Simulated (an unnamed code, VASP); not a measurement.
One calculation of Zn2C, two programs

```
C Zn
1.0
     0.02217    2.57795    2.57795
     2.57795    0.02217    2.57795
     2.60012    2.60012    0.00000
C Zn
1 2
Direct
  0.00000 0.00000 0.00000
  0.25000 0.25000 0.25000
  0.75000 0.75000 0.75000
```

Change from the starting cell: shear_xy strain +1.7%.

Alike in both runs: task single point; functional r2SCAN; k mesh 8 × 8 × 8; occupations fermi-dirac, width 0.02 eV; no spin polarisation.

|  | VASP | unnamed code |
| --- | --- | --- |
| version | VASP 6.6.1 | unnamed code |
| potentials or method | VASP PAW PBE potentials, release 64 (C, Zn) | plane waves, PAW |
| plane-wave cutoff (eV) | 660 | 500 |
| valence electrons in the cell | 28 | 28 |

```csv
,VASP,unnamed code,unnamed code less VASP
pressure (GPa),0.5,0.0,-0.44
"traceless stress, the component that is largest in VASP (GPa)",-1.11,-1.10,+0.010
```

VASP's potentials were made for PBE, not for r2SCAN.

How long it took:

|  | VASP | unnamed code |
| --- | --- | --- |
| wall time | not given | 5.6 s |
| run on | 1 core | 4 threads |
| processor | Intel Xeon 8259CL | Arm Neoverse N1 |
| launch command | `mpirun -np 1 vasp_std > vasp.out` | `dft run input.yaml --threads 4 --pin off --max-ram 3686MiB --backend cpu --events-out ev --progress --plain --runs-dir out` |

Each time is that of a single run on a host shared with other jobs, which can slow it. A time includes anything else that the run computed. The unnamed code was a development build. These times show the scale of the cost.
